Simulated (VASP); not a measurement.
# Ni3Bi (Pm-3m) in VASP: single point with PBE

Aim: the single point of Ni3Bi with PBE.

Everything below comes from runs of VASP 6.6.1. Logs are shortened: lines on timing, memory, paths and dates and some standing lists are left out, and cuts for length are marked.

**1. The cell of the first run**

It takes space group Pm-3m (No. 221, cubic). Conventional cell: a = 3.822 Å, b = 3.822 Å, c = 3.822 Å, α = 90.00°, β = 90.00°, γ = 90.00°. Ni (site symmetry 4/mmm) has 8 Ni at 2.70 Å and 4 Bi at 2.70 Å within 3.6 Å. Within 3.6 Å of Ni (site symmetry 4/mmm) lie 8 Ni at 2.70 Å and 4 Bi at 2.70 Å. Bi (site symmetry m-3m) has 12 Ni at 2.70 Å within 3.6 Å.

**2. Single point, PBE**

Input file INCAR:

```
SYSTEM = Ni3Bi
ALGO = Normal ; EDIFF = 1E-6
ENCUT = 600 ; GGA = PE
GGA_COMPAT = .False. ; ISIF = 2
ISMEAR = -1 ; LASPH = .True.
LCHARG = .False. ; LREAL = .False.
LWAVE = .False. ; NBANDS = 55
NELM = 120 ; PREC = Accurate
SIGMA = 0.1
```

Input file KPOINTS:

```
k-points
0
Gamma
  3 6 6
  0 0 0
```

Input file POSCAR:

```
Ni3Bi
1.0
    7.6440140000      0.0000000000      0.0000000000
    0.0000000000      3.8220070000      0.0000000000
    0.0000000000      0.0000000000      3.8220070000
Ni Bi
6 2
Direct
    0.0000000000      0.5000000000      0.5000000000
    0.2500000000      0.0000000000      0.5000000000
    0.2500000000      0.5000000000      0.0000000000
    0.5000000000      0.5000000000      0.5000000000
    0.7500000000      0.0000000000      0.5000000000
    0.7500000000      0.5000000000      0.0000000000
    0.0000000000      0.0000000000      0.0000000000
    0.5000000000      0.0000000000      0.0000000000
```

Potentials or basis: VASP PAW PBE potentials, release 64 (Ni, Bi_d).

Started as:

```
$ cat potpaw_PBE.64/Ni/POTCAR potpaw_PBE.64/Bi_d/POTCAR > POTCAR
$ mpirun -np 1 vasp_std > vasp.out
```

OUTCAR:

```text
SYSTEM = Ni3Bi
   EDIFF = 1E-6
   ENCUT = 600
   GGA = PE
   ISIF = 2
   ISMEAR = -1
   LASPH = .True.
   LREAL = .False.
   NELM = 120
   PREC = Accurate

 ion  position               nearest neighbor table
   1  0.000  0.500  0.500-   2 2.70   3 2.70   5 2.70   6 2.70   7 2.70   3 2.70   6 2.70   7 2.70
                             2 2.70   5 2.70   7 2.70   7 2.70
   2  0.250  0.000  0.500-   1 2.70   3 2.70   4 2.70   7 2.70   8 2.70   3 2.70   7 2.70   8 2.70
                             1 2.70   3 2.70   4 2.70   3 2.70
   3  0.250  0.500  0.000-   1 2.70   2 2.70   4 2.70   7 2.70   8 2.70   1 2.70   2 2.70   4 2.70
                             2 2.70   7 2.70   8 2.70   2 2.70
   4  0.500  0.500  0.500-   2 2.70   3 2.70   5 2.70   6 2.70   8 2.70   3 2.70   6 2.70   8 2.70
                             2 2.70   5 2.70   8 2.70   8 2.70
   5  0.750  0.000  0.500-   1 2.70   4 2.70   6 2.70   7 2.70   8 2.70   6 2.70   7 2.70   8 2.70
                             1 2.70   4 2.70   6 2.70   6 2.70
   6  0.750  0.500  0.000-   1 2.70   4 2.70   5 2.70   7 2.70   8 2.70   1 2.70   4 2.70   5 2.70
                             5 2.70   7 2.70   8 2.70   5 2.70
   7  0.000  0.000  0.000-   1 2.70   2 2.70   3 2.70   5 2.70   6 2.70   1 2.70   2 2.70   5 2.70
                             1 2.70   3 2.70   6 2.70   1 2.70   8 3.82   8 3.82
   8  0.500  0.000  0.000-   2 2.70   3 2.70   4 2.70   5 2.70   6 2.70   2 2.70   4 2.70   5 2.70
                             3 2.70   4 2.70   6 2.70   4 2.70   7 3.82   7 3.82

  LATTYP: Found a simple tetragonal cell.
 ALAT       =     3.8220070000
 C/A-ratio  =     2.0000000000

  Lattice vectors:

 A1 = (   0.0000000000,   3.8220070000,   0.0000000000)
 A2 = (   0.0000000000,   0.0000000000,   3.8220070000)
 A3 = (   7.6440140000,   0.0000000000,   0.0000000000)

Analysis of symmetry for initial positions (statically):
=====================================================================
 Subroutine PRICEL returns following result:

  LATTYP: Found a simple cubic cell.
 ALAT       =     3.8220070000

  Lattice vectors:

 A1 = (   3.8220070000,   0.0000000000,   0.0000000000)
 A2 = (   0.0000000000,   3.8220070000,   0.0000000000)
 A3 = (   0.0000000000,   0.0000000000,   3.8220070000)

   2 primitive cells build up your supercell.

 Routine SETGRP: Setting up the symmetry group for a
 simple tetragonal supercell.

 Subroutine GETGRP returns: Found 16 space group operations
 (whereof 16 operations were pure point group operations)
 out of a pool of 16 trial point group operations.

The static configuration has the point symmetry D_4h.

Analysis of symmetry for dynamics (positions and initial velocities):
[... 129 lines left out ...]
   TEBEG  =    0.0;   TEEND  =   0.0 temperature during run
   PSTRESS=    0.0 pullay stress
   NELECT =      90.0000    total number of electrons
   NUPDOWN=      -1.0000    fix difference up-down
   EMIN   =  10.00;   EMAX   =-10.00  energy-range for DOS
   EFERMI =   0.00;   METHOD = LEGACY
   ISMEAR =    -1;   SIGMA  =   0.10  broadening in eV -4-tet -1-fermi 0-gaus
   EFERMI_NEDOS =   21; number of points for ismear=-14 and -15
   IALGO  =     38    algorithm
   IMIX   =      4    mixing-type and parameters
     AMIX     =   0.40;   BMIX     =  1.00
     AMIX_MAG =   1.60;   BMIX_MAG =  1.00
  volume/ion in A,a.u.               =      13.96        94.19
  Fermi-wavevector in a.u.,A,eV,Ry     =   1.523541  2.879075 31.581539  2.321178
  Thomas-Fermi vector in A             =   2.631970
   LORBIT       =      0    0 simple, 1 ext, 2 COOP (PROOUT), +10 PAW based schemes
   GGA     = PE    functional components
   LHFCALC =     F    Hartree Fock is set to
   AEXX    =    0.0000 exact exchange contribution
   IVDW    =     0    specifies the selected vdW correction
   LEPSILON=     F    determine dielectric tensor
   LRPA    =     F    only Hartree local field effects (RPA)
 non-spin polarized calculation
  energy-cutoff  :      600.00
  volume of cell :      111.66
 maximum number of plane-waves:      3751
 NGX is ok and might be reduce to    64

 number of electron      90.0000086 magnetization

 Free energy of the ion-electron system (eV)
  ---------------------------------------------------
  ext. energy  EPLUGINS =         0.00000000
  ---------------------------------------------------
  free energy    TOTEN  =       -39.51548961 eV

  energy without entropy =      -39.26887724  energy(sigma->0) =      -39.39218342

 E-fermi :  10.4699     XC(G=0): -12.6445

 val. band max:       10.4616252098   @ k =   0.3333   0.3333   0.1667
 cond. band min:      10.5022002970   @ k =   0.0000   0.1667   0.0000
 fundamental gap:      0.0405750872
 Fermi energy:        10.4698808902

 k-point     1 :       0.0000    0.0000    0.0000
  band No.  band energies     occupation
      1     -12.7432      2.00000
      2     -12.7432      2.00000
      3     -12.7331      2.00000
      4     -12.6906      2.00000
      5     -12.6906      2.00000
      6     -12.6826      2.00000
[... 1149 lines left out ...]
     54      15.2907      0.00000
     55      15.2907      0.00000

------------------------ aborting loop because EDIFF is reached ----------------------------------------

  FORCE on cell =-STRESS in cart. coord.  units (eV):
  Direction    XX          YY          ZZ          XY          YZ          ZX
  --------------------------------------------------------------------------------------
  -------------------------------------------------------------------------------------
  Total        1.3267906      1.3273339      1.3273339      0.0000000      0.0000000      0.0000000
  in kB       19.0374400     19.0452344     19.0452344      0.0000000      0.0000000      0.0000000
  external PRESSURE =      19.0426363 kB  Pullay stress =       0.0000000 kB

 VOLUME and BASIS-vectors are now :
 -----------------------------------------------------------------------------
  energy-cutoff  :      600.00
  volume of cell :      111.66
      direct lattice vectors                 reciprocal lattice vectors
     7.644014000  0.000000000  0.000000000     0.130821320  0.000000000  0.000000000
     0.000000000  3.822007000  0.000000000     0.000000000  0.261642640  0.000000000
     0.000000000  0.000000000  3.822007000     0.000000000  0.000000000  0.261642640

 POSITION                                       TOTAL-FORCE (eV/Angst)
 -----------------------------------------------------------------------------------
      0.00000      1.91100      1.91100         0.000000     -0.000000      0.000000
      1.91100      0.00000      1.91100         0.000000      0.000000      0.000000
      1.91100      1.91100      0.00000         0.000000      0.000000     -0.000000
      3.82201      1.91100      1.91100         0.000000      0.000000      0.000000
      5.73301      0.00000      1.91100        -0.000000     -0.000000     -0.000000
      5.73301      1.91100      0.00000        -0.000000     -0.000000     -0.000000
      0.00000      0.00000      0.00000         0.000000     -0.000000      0.000000
      3.82201      0.00000      0.00000         0.000000     -0.000000      0.000000
 -----------------------------------------------------------------------------------
    total drift:                                0.000000      0.000000      0.000000

  FREE ENERGIE OF THE ION-ELECTRON SYSTEM (eV)
  ---------------------------------------------------
  free  energy   TOTEN  =       -39.5154896095 eV

  energy  without entropy=      -39.2688772373  energy(sigma->0) =      -39.39218342
```

Wall time 4 min (1 thread of Intel Xeon 8481C, shared host); peak memory 0.31 GiB.

Results:

- Free energy: -39.5155 eV
- Pressure: 1.9 GPa
- Band gap on the k mesh: zero (bands 45 and 46 overlap by 0.61 eV)

Caveat: spin-orbit coupling is left out, which moves the levels of the heavy elements.

The gap in the log of VASP goes by the Fermi energy; the results here count the filled bands.